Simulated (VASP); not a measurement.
# Rb (Fm-3m) in VASP: further runs

The runs below take Rb through single point, relaxation of cell and atoms, with PBEsol.

All numbers are computed with VASP 6.6.1; they aren't measurements. Logs are shortened: lines on timing, memory, paths and dates and some standing lists are left out, and cuts for length are marked.

## 1. The cell of the first run

Symmetry: Fm-3m, No. 225, cubic system. Conventional cell: a = 7.060 Å, b = 7.060 Å, c = 7.060 Å, α = 90.00°, β = 90.00°, γ = 90.00°.

This isn't the form of Rb at room conditions, which is bcc.

## 2. Single point, PBEsol

File INCAR:

```
ALGO     = Normal         # electronic algorithm
EDIFF    = 1E-6           # SCF threshold, eV
ENCUT    = 500            # plane-wave cutoff, eV
GGA      = PS             # functional
GGA_COMPAT= False        
ISIF     = 2              # what is computed and relaxed
ISMEAR   = 1              # smearing method
LASPH    = True           # aspherical terms in the spheres
LCHARG   = True           # write CHGCAR
LELF     = True           # ELF
LREAL    = False          # projectors in reciprocal space
LVHAR    = True         
LWAVE    = False          # write WAVECAR
NBANDS   = 10             # bands
NELM     = 120            # most SCF steps
PREC     = Accurate       # precision mode
SIGMA    = 0.1            # smearing width, eV
```

File KPOINTS:

```
k-points
0
Gamma
  6 6 6
```

File POSCAR:

```
Rb
1.0
    0.0000000000      3.5300000000      3.5300000000
    3.5300000000      0.0000000000      3.5300000000
    3.5300000000      3.5300000000      0.0000000000
Rb
1
Direct
    0.0000000000      0.0000000000      0.0000000000
```

Potentials or basis: VASP PAW PBE potentials, release 64 (Rb_sv).

Command:

```console
cat potpaw_PBE.64/Rb_sv/POTCAR > POTCAR
mpirun -np 1 vasp_std > vasp.out
```

OUTCAR:

```text
EDIFF = 1E-6
   ENCUT = 500
   GGA = PS
   ISIF = 2
   ISMEAR = 1
   LASPH = True
   LREAL = False
   NELM = 120
   PREC = Accurate

 ion  position               nearest neighbor table
   1  0.000  0.000  0.000-

  LATTYP: Found a face centered cubic cell.
 ALAT       =     7.0600000000

  Lattice vectors:

 A1 = (   0.0000000000,   3.5300000000,   3.5300000000)
 A2 = (   3.5300000000,   0.0000000000,   3.5300000000)
 A3 = (   3.5300000000,   3.5300000000,   0.0000000000)

Analysis of symmetry for initial positions (statically):
=====================================================================
 Subroutine PRICEL returns:
 Original cell was already a primitive cell.

 Routine SETGRP: Setting up the symmetry group for a
 face centered cubic supercell.

 Subroutine GETGRP returns: Found 48 space group operations
 (whereof 48 operations were pure point group operations)
 out of a pool of 48 trial point group operations.

The static configuration has the point symmetry O_h .

Analysis of symmetry for dynamics (positions and initial velocities):
=====================================================================
 Subroutine PRICEL returns:
 Original cell was already a primitive cell.

 Routine SETGRP: Setting up the symmetry group for a
 face centered cubic supercell.

 Subroutine GETGRP returns: Found 48 space group operations
 (whereof 48 operations were pure point group operations)
 out of a pool of 48 trial point group operations.

The dynamic configuration has the point symmetry O_h .

 Subroutine INISYM returns: Found 48 space group operations
 (whereof 48 operations are pure point group operations),
 and found     1 'primitive' translations

----------------------------------------------------------------------------------------

                                     Primitive cell

  volume of cell :      87.9740

  direct lattice vectors                    reciprocal lattice vectors
     0.000000000  3.530000000  3.530000000    -0.141643059  0.141643059  0.141643059
     3.530000000  0.000000000  3.530000000     0.141643059 -0.141643059  0.141643059
     3.530000000  3.530000000  0.000000000     0.141643059  0.141643059 -0.141643059

  length of vectors
     4.992173875  4.992173875  4.992173875     0.245332976  0.245332976  0.245332976

  position of ions in fractional coordinates (direct lattice)
     0.000000000  0.000000000  0.000000000

  ion indices of the primitive-cell ions
   primitive index   ion index
                 1           1

----------------------------------------------------------------------------------------

 KPOINTS: k-points

Automatic generation of k-mesh.
 Grid dimensions read from file:
 generate k-points for:    6    6    6

 Generating k-lattice:

  Cartesian coordinates                     Fractional coordinates (reciprocal lattice)
    -0.023607177  0.023607177  0.023607177     0.166666667  0.000000000  0.000000000
     0.023607177 -0.023607177  0.023607177     0.000000000  0.166666667  0.000000000
     0.023607177  0.023607177 -0.023607177     0.000000000  0.000000000  0.166666667

  Length of vectors
     0.040888829  0.040888829  0.040888829

  Shift w.r.t. Gamma in fractional coordinates (k-lattice)
     0.000000000  0.000000000  0.000000000

 Subroutine IBZKPT returns following result:
 ===========================================

 Found     16 irreducible k-points:

 Following reciprocal coordinates:
            Coordinates               Weight
  0.000000  0.000000  0.000000      1.000000
  0.166667  0.000000  0.000000      8.000000
  0.333333  0.000000  0.000000      8.000000
  0.500000  0.000000  0.000000      4.000000
  0.166667  0.166667  0.000000      6.000000
  0.333333  0.166667  0.000000     24.000000
[... 8 lines left out ...]
 -0.333333  0.333333  0.166667     24.000000
 -0.333333  0.500000  0.166667     12.000000
   k-points           NKPTS =     16   k-points in BZ     NKDIM =     16   number of bands    NBANDS=     10
   number of dos      NEDOS =    301   number of ions     NIONS =      1
   total plane-waves  NPLWV =  46656
   dimension x,y,z NGX =    36 NGY =   36 NGZ =   36
   dimension x,y,z NGXF=    72 NGYF=   72 NGZF=   72
   ions per type =               1
   NGX,Y,Z   is equivalent  to a cutoff of  11.99, 11.99, 11.99 a.u.
   NGXF,Y,Z  is equivalent  to a cutoff of  23.98, 23.98, 23.98 a.u.
 SYSTEM =  unknown system
   PREC   = accura    normal or accurate (medium, high low for compatibility)
   ISTART =      0    job   : 0-new  1-cont  2-samecut
   ICHARG =      2    charge: 1-file 2-atom 10-const
   ISPIN  =      1    spin polarized calculation?
   LNONCOLLINEAR =      F non collinear calculations
   LSORBIT =      F    spin-orbit coupling
   LASPH  =      T    aspherical Exc in radial PAW
   ENCUT  =  500.0 eV  36.75 Ry    6.06 a.u.   9.10  9.10  9.10*2*pi/ulx,y,z
   NELM   =    120;   NELMIN=  2; NELMDL= -5     # of ELM steps
   EDIFF  = 0.1E-05   stopping-criterion for ELM
   LREAL  =      F    real-space projection
   EDIFFG = 0.1E-04   stopping-criterion for IOM
   NSW    =      0    number of steps for IOM
   IBRION =     -1    ionic relax: 0-MD 1-quasi-New 2-CG
   NFREE  =      0    steps in history (QN), initial steepest desc. (CG)
   ISIF   =      2    stress and relaxation
   ISYM   =      2    0-nonsym 1-usesym 2-fastsym
   POTIM  = 0.5000    time-step for ionic-motion
   TEBEG  =    0.0;   TEEND  =   0.0 temperature during run
   PSTRESS=    0.0 pullay stress
   NELECT =       9.0000    total number of electrons
   NUPDOWN=      -1.0000    fix difference up-down
   EMIN   =  10.00;   EMAX   =-10.00  energy-range for DOS
   EFERMI =   0.00;   METHOD = LEGACY
   ISMEAR =     1;   SIGMA  =   0.10  broadening in eV -4-tet -1-fermi 0-gaus
   EFERMI_NEDOS =   21; number of points for ismear=-14 and -15
   IALGO  =     38    algorithm
   IMIX   =      4    mixing-type and parameters
     AMIX     =   0.40;   BMIX     =  1.00
     AMIX_MAG =   1.60;   BMIX_MAG =  1.00
  volume/ion in A,a.u.               =      87.97       593.68
  Fermi-wavevector in a.u.,A,eV,Ry     =   0.765663  1.446893  7.976276  0.586240
  Thomas-Fermi vector in A             =   1.865833
   LORBIT       =      0    0 simple, 1 ext, 2 COOP (PROOUT), +10 PAW based schemes
   GGA     = PS    functional components
   LHFCALC =     F    Hartree Fock is set to
   AEXX    =    0.0000 exact exchange contribution
   IVDW    =     0    specifies the selected vdW correction
   LEPSILON=     F    determine dielectric tensor
   LRPA    =     F    only Hartree local field effects (RPA)
 non-spin polarized calculation
 Methfessel and Paxton  Order N= 1 SIGMA  =   0.10
  energy-cutoff  :      500.00
  volume of cell :       87.97
 maximum number of plane-waves:      2252
   NGX = 19   NGY = 19   NGZ = 19

 number of electron       9.0000000 magnetization

 Free energy of the ion-electron system (eV)
  ---------------------------------------------------
  ext. energy  EPLUGINS =         0.00000000
  ---------------------------------------------------
  free energy    TOTEN  =        -1.01565002 eV

  energy without entropy =       -1.01490213  energy(sigma->0) =       -1.01540072

 E-fermi :  -0.0801     XC(G=0):  -5.6055

 val. band max:       -0.1123646734   @ k =   0.5000   0.3333   0.1667
 cond. band min:       0.1456070545   @ k =   0.5000   0.0000   0.0000
 fundamental gap:      0.2579717280
 Fermi energy:        -0.0800723841

 k-point     1 :       0.0000    0.0000    0.0000
  band No.  band energies     occupation
      1     -28.8135      2.00000
      2     -12.8582      2.00000
      3     -12.8582      2.00000
      4     -12.8582      2.00000
      5      -2.0011      2.00000
      6       3.6465      0.00000
      7       3.6465      0.00000
      8       3.6465      0.00000
      9       5.0232      0.00000
     10       5.0232      0.00000

 k-point     2 :       0.1667    0.0000    0.0000
  band No.  band energies     occupation
      1     -28.8124      2.00000
      2     -12.8856      2.00000
      3     -12.8619      2.00000
      4     -12.8619      2.00000
      5      -1.6857      2.00000
      6       2.9226      0.00000
      7       3.7442      0.00000
      8       3.7442      0.00000
      9       4.7805      0.00000
     10       4.7805      0.00000

 k-point     3 :       0.3333    0.0000    0.0000
  band No.  band energies     occupation
      1     -28.8101      2.00000
      2     -12.9392      2.00000
      3     -12.8692      2.00000
      4     -12.8692      2.00000
      5      -0.8235      2.00000
      6       1.7348     -0.00000
      7       3.5870      0.00000
      8       3.5870      0.00000
      9       5.1908      0.00000
     10       5.1911      0.00000

 k-point     4 :       0.5000    0.0000    0.0000
  band No.  band energies     occupation
      1     -28.8090      2.00000
      2     -12.9655      2.00000
      3     -12.8729      2.00000
      4     -12.8729      2.00000
      5       0.1456     -0.00640
      6       0.6980     -0.00000
      7       3.4325      0.00000
      8       3.4325      0.00000
      9       5.7318      0.00000
     10       5.8206      0.00000
[... 118 lines left out ...]
 k-point    14 :       0.5000    0.3333    0.1667
  band No.  band energies     occupation
      1     -28.8086      2.00000
      2     -12.9381      2.00000
      3     -12.9016      2.00000
      4     -12.8821      2.00000
      5      -0.1124      1.51625
      6       1.8886     -0.00000
      7       2.1943      0.00000
      8       3.6575      0.00000
      9       4.6681      0.00000
     10       5.4954      0.00000

 k-point    15 :      -0.3333    0.3333    0.1667
  band No.  band energies     occupation
      1     -28.8079      2.00000
      2     -12.9413      2.00000
      3     -12.9145      2.00000
      4     -12.8882      2.00000
      5       0.9481     -0.00000
      6       0.9959     -0.00000
      7       2.0562      0.00000
      8       3.2613      0.00000
      9       4.7991      0.00000
     10       5.6708      0.00000

 k-point    16 :      -0.3333    0.5000    0.1667
  band No.  band energies     occupation
      1     -28.8075      2.00000
      2     -12.9436      2.00000
      3     -12.9127      2.00000
      4     -12.8980      2.00000
      5       0.9927     -0.00000
      6       1.5153     -0.00000
      7       1.6869     -0.00000
      8       2.9762      0.00000
      9       5.1428      0.00000
     10       5.6909      0.00000

------------------------ aborting loop because EDIFF is reached ----------------------------------------

  FORCE on cell =-STRESS in cart. coord.  units (eV):
  Direction    XX          YY          ZZ          XY          YZ          ZX
  --------------------------------------------------------------------------------------
  -------------------------------------------------------------------------------------
  Total       -0.0134862     -0.0134862     -0.0134862      0.0000000      0.0000000     -0.0000000
  in kB       -0.2456096     -0.2456096     -0.2456096      0.0000000      0.0000000     -0.0000000
  external PRESSURE =      -0.2456096 kB  Pullay stress =       0.0000000 kB

 VOLUME and BASIS-vectors are now :
 -----------------------------------------------------------------------------
  energy-cutoff  :      500.00
  volume of cell :       87.97
      direct lattice vectors                 reciprocal lattice vectors
     0.000000000  3.530000000  3.530000000    -0.141643059  0.141643059  0.141643059
     3.530000000  0.000000000  3.530000000     0.141643059 -0.141643059  0.141643059
     3.530000000  3.530000000  0.000000000     0.141643059  0.141643059 -0.141643059

 POSITION                                       TOTAL-FORCE (eV/Angst)
 -----------------------------------------------------------------------------------
      0.00000      0.00000      0.00000         0.000000      0.000000      0.000000
 -----------------------------------------------------------------------------------
    total drift:                               -0.000000      0.000000      0.000000

  FREE ENERGIE OF THE ION-ELECTRON SYSTEM (eV)
  ---------------------------------------------------
  free  energy   TOTEN  =        -1.0156500233 eV

  energy  without entropy=       -1.0149021274  energy(sigma->0) =       -1.01540072
```

It took 13 s on 1 thread of Intel Xeon (Emerald Rapids), shared host; peak memory 0.2 GiB.

Results:

```yaml
Free_energy: -1.0157 eV
Pressure: 0.0 GPa
Band_gap_on_the_k_mesh: zero (an odd number of electrons rules out a gap without spin polarisation)
```

Caveat: the PAW data sets were made with another functional, which shifts forces and pressure a little.

## 3. Relaxation of cell and atoms, PBEsol

File INCAR:

```
ALGO = Normal ; EDIFF = 1E-7
EDIFFG = -0.01 ; ENCUT = 500
GGA = PS ; GGA_COMPAT = F
IBRION = 2 ; ISIF = 3
ISMEAR = 1 ; LASPH = T
LCHARG = F ; LREAL = F
LWAVE = F ; NELM = 120
NELMIN = 4 ; NSW = 80
PREC = Accurate ; SIGMA = 0.1
```

KPOINTS is that of step 2.

POSCAR is that of step 2.

Potentials or basis: VASP PAW PBE potentials, release 64 (Rb_sv).

Command:

```console
cat potpaw_PBE.64/Rb_sv/POTCAR > POTCAR
mpirun -np 1 vasp_std > vasp.out
```

It took 18 s on 1 thread of Intel Xeon (Emerald Rapids), shared host; peak memory 0.2 GiB.

Results (log left out):

```
Free energy                           : -1.0157 eV
Relaxed volume                        : 87.23 Å³/atom
Relaxed cell                          : a = 4.978 Å, b = 4.978 Å, c = 4.978 Å, α = 60.00°, β = 60.00°, γ = 60.00°
Space group after relaxing (to 0.1 Å) : Fm-3m (No. 225)
Energy gained by relaxing             : 0.1 meV/atom
Ionic steps                           : 3
Pressure after relaxing               : 0.0 GPa
Band gap on the k mesh                : zero (an odd number of electrons rules out a gap without spin polarisation)
```

Final structure:
```cif
data_structure
_symmetry_space_group_name_H-M 'P 1'
_symmetry_Int_Tables_number 1
_cell_length_a 4.9781
_cell_length_b 4.9781
_cell_length_c 4.9781
_cell_angle_alpha 60.000
_cell_angle_beta 60.000
_cell_angle_gamma 60.000
_cell_volume 87.23
loop_
_atom_site_label
_atom_site_type_symbol
_atom_site_fract_x
_atom_site_fract_y
_atom_site_fract_z
_atom_site_occupancy
Rb1 Rb 0.00000 0.00000 0.00000 1
```

Levels at points of the mesh, in eV from the Fermi level:
```tsv
k point	band 1	band 2	band 3	band 4	band 5	band 6	band 7	band 8
(0.00, 0.00, 0.00)	-28.73	-12.77	-12.77	-12.77	-1.93	3.73	3.73	3.73
(0.50, 0.00, 0.00)	-28.72	-12.88	-12.79	-12.79	0.22	0.78	3.52	3.52
(0.50, 0.50, 0.00)	-28.72	-12.88	-12.81	-12.81	0.71	1.56	1.91	4.72
```

Caveat: the PAW data sets were made with another functional, which shifts forces and pressure a little.

The gap in the log of VASP goes by the Fermi energy; the results here count the filled bands.